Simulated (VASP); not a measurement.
# Si14GeC16 (a cell with a defect) in VASP: further runs

Si14GeC16 (a cell with a defect) is run at these levels: PBE, PBE0; tasks: single point.

Program: VASP 6.6.1. These are calculated values, not measurements. Logs are shortened: lines on timing, memory, paths and dates and some standing lists are left out, and cuts for length are marked.

## 1. The cell of the first run

The cell holds a defect, 31 atoms: a = 6.188 Å, b = 6.188 Å, c = 10.129 Å, α = 90.00°, β = 90.00°, γ = 120.00°.

## 2. Single point, PBE

Input file INCAR:

```
SYSTEM = Si14GeC16
PREC = Accurate ; ENCUT = 520
EDIFF = 1E-6 ; ISMEAR = -1
SIGMA = 0.01 ; LREAL = Auto
LASPH = .TRUE. ; NELM = 120
ALGO = Normal ; ISIF = 2
LWAVE = .FALSE. ; LCHARG = .FALSE.
GGA = PE ; NELECT = 136.0
NBANDS = 88 ; GGA_COMPAT = .FALSE.
```

Input file KPOINTS:

```
regular mesh
0
G
  1 1 1
  0 0 0
```

Input file POSCAR:

```
Si14GeC16
1.0
    6.1879230300      0.0000000600      0.0000000000
   -3.0939615600      5.3588985100      0.0000000000
    0.0000000000      0.0000000000     10.1287833600
Si Ge C
14 1 16
Direct
    0.3117685678      0.1559980014      0.9246265372
   -0.0045570708     -0.0077705328      0.2340976881
    0.3431875382      0.6724143686      0.9432525052
    0.1828412697      0.8406868893      0.4335060238
    0.0458249771      0.5272248945      0.6853216780
    0.0123702154      0.5041556519      0.1874998795
    0.8292168467      0.1742318809      0.9400624394
    0.6826912022      0.3436477682      0.4411881641
    0.4913414782      0.0197617974      0.6900849072
    0.5009511584      0.0008823406      0.1845273036
    0.8292340594      0.6552327804      0.9407102713
    0.6622312919      0.8307908218      0.4357240089
    0.4928835018      0.4746698241      0.6927254017
    0.4995119125      0.4969693218      0.1827636619
    0.1844725816      0.3413883628      0.4362746501
    0.2990484646      0.1501608980      0.7382115640
    0.1759124168      0.3390172413      0.2415614317
   -0.0047506614     -0.0121728753      0.4302162089
   -0.0197536821     -0.0101472358     -0.0273471477
    0.3756047753      0.6893680594      0.7522146349
    0.1806195869      0.8297364426      0.2484582605
    0.0193003300      0.5186827390      0.5038659373
    0.0102770548      0.5055335476      0.0074939321
    0.7945651064      0.2663242355      0.7688519299
    0.6776928582      0.3395490362      0.2494757861
    0.5116345766      0.0086060126      0.5011066747
    0.4960370027      0.0056745684      0.0007793635
    0.7937791977      0.5285740699      0.7707700619
    0.6436620969      0.8199789203      0.2480450352
    0.5239632308      0.5121775861      0.5079124941
    0.4956211770      0.4912831237     -0.0004470159
```

Potentials or basis: VASP PAW PBE potentials, release 64 (Si, Ge_d, C).

The run is started by

```sh
cat potpaw_PBE.64/Si/POTCAR potpaw_PBE.64/Ge_d/POTCAR potpaw_PBE.64/C/POTCAR > POTCAR
mpirun -np 1 vasp_gam > vasp.out
```

OUTCAR:

```text
SYSTEM = Si14GeC16
   PREC = Accurate
   ENCUT = 520
   EDIFF = 1E-6
   ISMEAR = -1
   LREAL = Auto
   LASPH = .TRUE.
   NELM = 120
   ISIF = 2
   GGA = PE
   NELECT = 136.0

 ion  position               nearest neighbor table
   1  0.312  0.156  0.925-  19 1.84  16 1.89  31 1.95  27 1.95  13 2.91   9 2.92   7 3.05  11 3.05
                             3 3.10   3 3.11
   2  0.995  0.992  0.234-  17 1.86  21 1.87  29 1.89  18 1.99  12 2.71   4 2.72  15 2.78   6 3.11
                            14 3.11  10 3.13  10 3.14
   3  0.343  0.672  0.943-  31 1.88  27 1.88  23 1.90  20 1.94  14 3.01  10 3.01   6 3.04   7 3.06
                             5 3.06  11 3.06   1 3.10   1 3.11  11 3.13   7 3.13
   4  0.183  0.841  0.434-  18 1.80  22 1.87  21 1.88  26 1.89   2 2.72  12 3.00  10 3.04   5 3.06
                             6 3.08   9 3.08   8 3.09   8 3.10
   5  0.046  0.527  0.685-  28 1.79  24 1.80  22 1.84  20 1.89   9 2.91  13 2.94   4 3.06   3 3.06
                             8 3.15
   6  0.012  0.504  0.187-  23 1.82  17 1.84  21 1.85  25 1.90  14 3.04   3 3.04  10 3.05   7 3.07
                             4 3.08  11 3.08   2 3.11   8 3.12  10 3.14
   7  0.829  0.174  0.940-  19 1.83  24 1.87  27 1.89  23 1.90  11 2.98  10 3.04   1 3.05   3 3.06
                             6 3.07   9 3.11   3 3.13
   8  0.683  0.344  0.441-  30 1.88  26 1.90  22 1.91  25 1.94   9 3.07  13 3.08  12 3.08   4 3.09
                             4 3.10  12 3.11   6 3.12   5 3.15
   9  0.491  0.020  0.690-  16 1.81  24 1.90  20 1.90  26 1.92  13 2.81   5 2.91   1 2.92   8 3.07
                             4 3.08   7 3.11
  10  0.501  0.001  0.185-  21 1.84  29 1.85  27 1.86  25 1.93   3 3.01   7 3.04   4 3.04   6 3.05
                            14 3.07  12 3.10  14 3.11   2 3.13   6 3.14   2 3.14
  11  0.829  0.655  0.941-  19 1.82  28 1.86  31 1.88  23 1.90   7 2.98  14 3.02   1 3.05   3 3.06
                             6 3.08  13 3.09   3 3.13
  12  0.662  0.831  0.436-  18 1.79  30 1.86  26 1.88  29 1.90   2 2.71  15 2.99   4 3.00   8 3.08
                            10 3.10   8 3.11  14 3.13
  13  0.493  0.475  0.693-  16 1.81  30 1.88  28 1.89  20 1.90   9 2.81   1 2.91   5 2.94   8 3.08
                            11 3.09
  14  0.500  0.497  0.183-  17 1.83  31 1.86  29 1.86  25 1.92   3 3.01  11 3.02   6 3.04  10 3.07
                             2 3.11  10 3.11  12 3.13
  15  0.184  0.341  0.436-  18 1.90  30 1.96  22 1.96  17 1.97   2 2.78  12 2.99
  16  0.299  0.150  0.738-   9 1.81  13 1.81   1 1.89
  17  0.176  0.339  0.242-  14 1.83   6 1.84   2 1.86  15 1.97
  18  0.995  0.988  0.430-  12 1.79   4 1.80  15 1.90   2 1.99
  19  0.980  0.990  0.973-  11 1.82   7 1.83   1 1.84
  20  0.376  0.689  0.752-   5 1.89  13 1.90   9 1.90   3 1.94
  21  0.181  0.830  0.248-  10 1.84   6 1.85   2 1.87   4 1.88
  22  0.019  0.519  0.504-   5 1.84   4 1.87   8 1.91  15 1.96
  23  0.010  0.506  0.007-   6 1.82   3 1.90  11 1.90   7 1.90
  24  0.795  0.266  0.769-  28 1.63   5 1.80   7 1.87   9 1.90
  25  0.678  0.340  0.249-   6 1.90  14 1.92  10 1.93   8 1.94
  26  0.512  0.009  0.501-  12 1.88   4 1.89   8 1.90   9 1.92
  27  0.496  0.006  0.001-  10 1.86   3 1.88   7 1.89   1 1.95
  28  0.794  0.529  0.771-  24 1.63   5 1.79  11 1.86  13 1.89
  29  0.644  0.820  0.248-  10 1.85  14 1.86   2 1.89  12 1.90
  30  0.524  0.512  0.508-  12 1.86   8 1.88  13 1.88  15 1.96
  31  0.496  0.491  1.000-  14 1.86   3 1.88  11 1.88   1 1.95

  LATTYP: Found a hexagonal cell.
 ALAT       =     6.1879230300
 C/A-ratio  =     1.6368631786

  Lattice vectors:

 A1 = (   6.1879230300,   0.0000000600,   0.0000000000)
 A2 = (  -3.0939615600,   5.3588985100,   0.0000000000)
 A3 = (   0.0000000000,   0.0000000000,  10.1287833600)

Analysis of symmetry for initial positions (statically):
=====================================================================
 Subroutine PRICEL returns:
 Original cell was already a primitive cell.

 Routine SETGRP: Setting up the symmetry group for a
 hexagonal supercell.

 Subroutine GETGRP returns: Found  1 space group operations
 (whereof  1 operations were pure point group operations)
 out of a pool of 24 trial point group operations.

The static configuration has the point symmetry C_1 .

Analysis of symmetry for dynamics (positions and initial velocities):
=====================================================================
 Subroutine PRICEL returns:
 Original cell was already a primitive cell.

 Routine SETGRP: Setting up the symmetry group for a
 hexagonal supercell.

 Subroutine GETGRP returns: Found  1 space group operations
 (whereof  1 operations were pure point group operations)
 out of a pool of 24 trial point group operations.

The dynamic configuration has the point symmetry C_1 .

 Subroutine INISYM returns: Found  1 space group operations
 (whereof  1 operations are pure point group operations),
 and found     1 'primitive' translations

[... 87 lines left out ...]
 generate k-points for:    1    1    1

 Generating k-lattice:

  Cartesian coordinates                     Fractional coordinates (reciprocal lattice)
     0.161605112  0.093302757  0.000000000     1.000000000  0.000000000  0.000000000
    -0.000000002  0.186605511  0.000000000     0.000000000  1.000000000  0.000000000
     0.000000000  0.000000000  0.098728541     0.000000000  0.000000000  1.000000000

  Length of vectors
     0.186605511  0.186605511  0.098728541

  Shift w.r.t. Gamma in fractional coordinates (k-lattice)
     0.000000000  0.000000000  0.000000000

 Subroutine IBZKPT returns following result:
 ===========================================

 Found      1 irreducible k-points:

 Following reciprocal coordinates:
            Coordinates               Weight
  0.000000  0.000000  0.000000      1.000000
   k-points           NKPTS =      1   k-points in BZ     NKDIM =      1   number of bands    NBANDS=     88
   number of dos      NEDOS =    301   number of ions     NIONS =     31
   total plane-waves  NPLWV = 184320
   dimension x,y,z NGX =    48 NGY =   48 NGZ =   80
   dimension x,y,z NGXF=    96 NGYF=   96 NGZF=  160
   ions per type =              14   1  16
   NGX,Y,Z   is equivalent  to a cutoff of  12.90, 12.90, 13.13 a.u.
   NGXF,Y,Z  is equivalent  to a cutoff of  25.79, 25.79, 26.26 a.u.
 SYSTEM =  Si14GeC16
   PREC   = accura    normal or accurate (medium, high low for compatibility)
   ISTART =      0    job   : 0-new  1-cont  2-samecut
   ICHARG =      2    charge: 1-file 2-atom 10-const
   ISPIN  =      1    spin polarized calculation?
   LNONCOLLINEAR =      F non collinear calculations
   LSORBIT =      F    spin-orbit coupling
   LASPH  =      T    aspherical Exc in radial PAW
   ENCUT  =  520.0 eV  38.22 Ry    6.18 a.u.  11.51 11.51 18.83*2*pi/ulx,y,z
   NELM   =    120;   NELMIN=  2; NELMDL= -5     # of ELM steps
   EDIFF  = 0.1E-05   stopping-criterion for ELM
   LREAL  =      T    real-space projection
   EDIFFG = 0.1E-04   stopping-criterion for IOM
   NSW    =      0    number of steps for IOM
   IBRION =     -1    ionic relax: 0-MD 1-quasi-New 2-CG
   NFREE  =      0    steps in history (QN), initial steepest desc. (CG)
   ISIF   =      2    stress and relaxation
   ISYM   =      2    0-nonsym 1-usesym 2-fastsym
   POTIM  = 0.5000    time-step for ionic-motion
   TEBEG  =    0.0;   TEEND  =   0.0 temperature during run
   PSTRESS=    0.0 pullay stress
   NELECT =     136.0000    total number of electrons
   NUPDOWN=      -1.0000    fix difference up-down
   EMIN   =  10.00;   EMAX   =-10.00  energy-range for DOS
   EFERMI =   0.00;   METHOD = LEGACY
   ISMEAR =    -1;   SIGMA  =   0.01  broadening in eV -4-tet -1-fermi 0-gaus
   EFERMI_NEDOS =   21; number of points for ismear=-14 and -15
   IALGO  =     38    algorithm
   IMIX   =      4    mixing-type and parameters
     AMIX     =   0.40;   BMIX     =  1.00
     AMIX_MAG =   1.60;   BMIX_MAG =  1.00
  volume/ion in A,a.u.               =      10.83        73.12
  Fermi-wavevector in a.u.,A,eV,Ry     =   1.211142  2.288727 19.957924  1.466866
  Thomas-Fermi vector in A             =   2.346667
   LORBIT       =      0    0 simple, 1 ext, 2 COOP (PROOUT), +10 PAW based schemes
   GGA     = PE    functional components
   LHFCALC =     F    Hartree Fock is set to
   AEXX    =    0.0000 exact exchange contribution
   IVDW    =     0    specifies the selected vdW correction
   LEPSILON=     F    determine dielectric tensor
   LRPA    =     F    only Hartree local field effects (RPA)
 non-spin polarized calculation
  energy-cutoff  :      520.00
  volume of cell :      335.88
 maximum number of plane-waves:      4519
 NGX is ok and might be reduce to    48
   NGX = 23   NGY = 23   NGZ = 37

 number of electron     135.9999996 magnetization

 Free energy of the ion-electron system (eV)
  ---------------------------------------------------
  ext. energy  EPLUGINS =         0.00000000
  ---------------------------------------------------
  free energy    TOTEN  =      -193.31676960 eV

  energy without entropy =     -193.31676960  energy(sigma->0) =     -193.31676960

 E-fermi :   8.8969     XC(G=0): -11.1026

 val. band max:        8.5779546886   @ k =   0.0000   0.0000   0.0000
 cond. band min:       9.7042008082   @ k =   0.0000   0.0000   0.0000
 fundamental gap:      1.1262461196
 Fermi energy:         8.8969025339

 k-point     1 :       0.0000    0.0000    0.0000
  band No.  band energies     occupation
      1     -16.9255      2.00000
      2     -16.9160      2.00000
      3     -16.9024      2.00000
      4     -16.8702      2.00000
      5     -16.8430      2.00000
      6      -8.2613      2.00000
[... 72 lines left out ...]
     79      12.2345      0.00000
     80      12.3310      0.00000
 [bands above 80 left out]

------------------------ aborting loop because EDIFF is reached ----------------------------------------

  FORCE on cell =-STRESS in cart. coord.  units (eV):
  Direction    XX          YY          ZZ          XY          YZ          ZX
  --------------------------------------------------------------------------------------
  -------------------------------------------------------------------------------------
  Total       50.2377031     41.4079317     29.3581012      5.7184762     -2.8771345     -5.5946995
  in kB      239.6418357    197.5224214    140.0428127     27.2780411    -13.7243892    -26.6876066
  external PRESSURE =     192.4023566 kB  Pullay stress =       0.0000000 kB

 VOLUME and BASIS-vectors are now :
 -----------------------------------------------------------------------------
  energy-cutoff  :      520.00
  volume of cell :      335.88
      direct lattice vectors                 reciprocal lattice vectors
     6.187923030  0.000000060  0.000000000     0.161605112  0.093302757  0.000000000
    -3.093961560  5.358898510  0.000000000    -0.000000002  0.186605511  0.000000000
     0.000000000  0.000000000 10.128783360     0.000000000  0.000000000  0.098728541

 POSITION                                       TOTAL-FORCE (eV/Angst)
 -----------------------------------------------------------------------------------
      1.44655      0.83598      9.36534         0.004956      0.001467      0.007102
      3.08980      5.31726      2.37112         0.000038      0.004246     -0.000928
      0.04319      3.60340      9.55400        -0.003333     -0.002226      0.007932
     -1.46965      4.50516      4.39089        -0.014221      0.003074      0.000672
     -1.34765      2.82534      6.94147        -0.007243     -0.001850     -0.002634
     -1.48329      2.70172      1.89915         0.013447      0.002920      0.014093
[... 23 lines left out ...]
      1.65759      2.74471      5.14454        -0.010056      0.000906     -0.005296
      1.54685      2.63274     10.12426         0.009829      0.007449     -0.004322
 -----------------------------------------------------------------------------------
    total drift:                                0.008704     -0.008279     -0.006221

  FREE ENERGIE OF THE ION-ELECTRON SYSTEM (eV)
  ---------------------------------------------------
  free  energy   TOTEN  =      -193.3167696022 eV

  energy  without entropy=     -193.3167696022  energy(sigma->0) =     -193.31676960
```

Wall time 92 s (1 thread of Intel Xeon (Emerald Rapids), shared host); peak memory 0.4 GiB.

Results:

- Free energy: -193.3168 eV
- Largest force: 0.040 eV/Å

Forces in eV/Å, atoms in the order of the input:
```
Si   0.005  0.001  0.007
Si   0.000  0.004 -0.001
Si  -0.003 -0.002  0.008
Si  -0.014  0.003  0.001
Si  -0.007 -0.002 -0.003
Si   0.013  0.003  0.014
Si  -0.007  0.009 -0.002
Si  -0.004  0.005  0.009
Si   0.004  0.002  0.006
Si   0.000 -0.008  0.008
Si   0.005 -0.006 -0.004
Si   0.011 -0.001 -0.001
Si   0.006  0.004  0.004
Si  -0.018 -0.001  0.014
Ge  -0.008 -0.015 -0.001
C   -0.022 -0.015  0.002
C    0.000 -0.006 -0.011
C    0.004  0.033  0.021
C   -0.014 -0.007  0.003
C    0.004  0.000 -0.026
C    0.014  0.001 -0.005
C    0.026  0.005 -0.014
C   -0.007 -0.005 -0.001
C    0.023 -0.029  0.000
C   -0.005  0.001 -0.011
C    0.000 -0.007  0.001
C    0.007  0.005 -0.004
C   -0.012  0.019  0.001
C   -0.002  0.001 -0.004
C   -0.010  0.001 -0.005
C    0.010  0.007 -0.004
```

Levels at points of the mesh, in eV from the Fermi level:
```tsv
k point	band 64	band 65	band 66	band 67	band 68	band 69	band 70	band 71	band 72	band 73
(0.00, 0.00, 0.00)	-1.69	-1.67	-1.45	-1.24	-0.32	0.81	0.94	1.02	1.14	1.29
```

Caveat: the k points lie up to 1.17 Å⁻¹ apart, too coarse for converged energies, forces and pressures; the cell carries a net charge on a neutralising background, which shifts energy and pressure; the cell is charged against a uniform background, so pressure and absolute levels hang on convention.

(Part 1 of 4 ends here.)
